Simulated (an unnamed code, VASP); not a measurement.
# GaN in VASP and in the unnamed code

```
CELL_PARAMETERS angstrom
3.18000 0.00000 0.00000
-1.59000 2.75396 0.00000
0.00000 0.00000 5.16600
ATOMIC_POSITIONS crystal
Ga 0.33333 0.66667 0.00000
Ga 0.66667 0.33333 0.50000
N 0.35437 0.67719 0.39078
N 0.68770 0.34385 0.89078
```

Change from the starting cell: all N atoms moved -0.100 Å, as atom 3 towards its neighbour atom 4 (N) at 3.169 Å.

Alike in both runs: task single point; functional PBE; k mesh 12 × 12 × 6; occupations gaussian, width 0.05 eV; no spin polarisation.

|  | VASP | unnamed code |
| --- | --- | --- |
| version | VASP 6.6.1 | unnamed code |
| potentials or method | VASP PAW PBE potentials, release 64 (Ga_d, N) | scalar-relativistic, plane waves, PAW |
| plane-wave cutoff (eV) | 520 | 420 |
| valence electrons in the cell | 36 | 36 |

|  | VASP | unnamed code | unnamed code less VASP |
| --- | --- | --- | --- |
| gap on the k mesh at the Fermi level (eV) | 1.88 | 1.88 | -0.007 |
| least direct gap on the mesh (eV) | 1.88 | 1.88 | -0.007 |
| pressure (GPa) | 8.2 | 8.2 | -0.01 |
| traceless stress, the component that is largest in VASP (GPa) | -4.46 | -4.60 | -0.142 |
| rms of the force components (eV/Å) | 0.669 | 0.679 | +0.0106 |

Atom by atom the forces differ by 0.011 eV/Å (rms over components).

Time and hardware:

|  | VASP | unnamed code |
| --- | --- | --- |
| wall time | not given | 10 s |
| run on | 1 core | 1 thread |
| processor | Intel Xeon 6975P-C (Granite Rapids) | not recorded |
| launch command | `mpirun -np 1 vasp_std > vasp.out` | `dft run input.yaml --threads 1 --pin off --max-ram 1228MiB --backend cpu --events-out ev --progress --plain --runs-dir out` |

Each time is that of a single run on a host shared with other jobs, which can slow it. A time includes anything else that the run computed. The unnamed code was a development build. These times show the scale of the cost.
